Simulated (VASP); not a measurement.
Set up this calculation in VASP 6.6.1, as the native input.

```yaml
Task: single point
Functional: PBEsol
Potentials_or_basis: VASP PAW PBE potentials, release 64 (Ti_sv, Al)
Cutoff: 520 eV
k_mesh: 14 × 14 × 5
Occupations: gaussian, width 0.15 eV
Spin: no spin polarisation
Dipole_correction: no
Further_INCAR_settings: ALGO = Fast; EDIFF = 1e-06; NBANDS = 32; ISYM = 0
```

The structure of TiAl lies in POSCAR:

```
TiAl
1.0
    0.0000000000     -3.1560751060      0.0000000000
    0.0000000000      0.0000000000     -3.1560751060
    9.4682253181     -0.2630062588     -1.5780375530
Ti Al
3 3
Direct
   -0.0625000000     -0.3750000000      0.7500000000
   -0.0069444444     -0.0416666667      0.0833333333
   -0.0347222222     -0.2083333333      0.4166666667
    0.4236111111      0.0416666667      0.9166666667
    0.4791666667      0.3750000000      0.2500000000
    0.4513888889      0.2083333333      0.5833333333
```

This cell differs from its parent crystal: the part above a cut slid along it.

The input as run:

INCAR

```
SYSTEM = TiAl
PREC = Accurate
ENCUT = 520
EDIFF = 1E-6
ISMEAR = 0
SIGMA = 0.15
LREAL = .False.
LASPH = .True.
NELM = 80
ALGO = Fast
ISIF = 2
LWAVE = .False.
LCHARG = .False.
GGA = PS
NBANDS = 32
ISYM = 0
```

KPOINTS

```
regular mesh
0
Gamma
  14 14 5
  0 0 0
```

Potentials or basis: VASP PAW PBE potentials, release 64 (Ti_sv, Al).

Run with:

```bash
$ cat potpaw_PBE.64/Ti_sv/POTCAR potpaw_PBE.64/Al/POTCAR > POTCAR
$ mpirun -np 1 vasp_std > vasp.out
```

Results of the run:

```
Pressure               : 9.2 GPa
Largest force          : 7.124 eV/Å
Band gap on the k mesh : zero (an odd number of electrons rules out a gap without spin polarisation)
```

Caveat: the cell differs from its parent crystal (the part above a cut slid along it); the stress differs along the axes, from -4 to 20 GPa; the PAW data sets were made with another functional, which shifts forces and pressure a little.

Run time: 2.2 h on 1 thread of Oxide Virtual Turin-like Processor (shared host), peak memory 1.1 GiB.
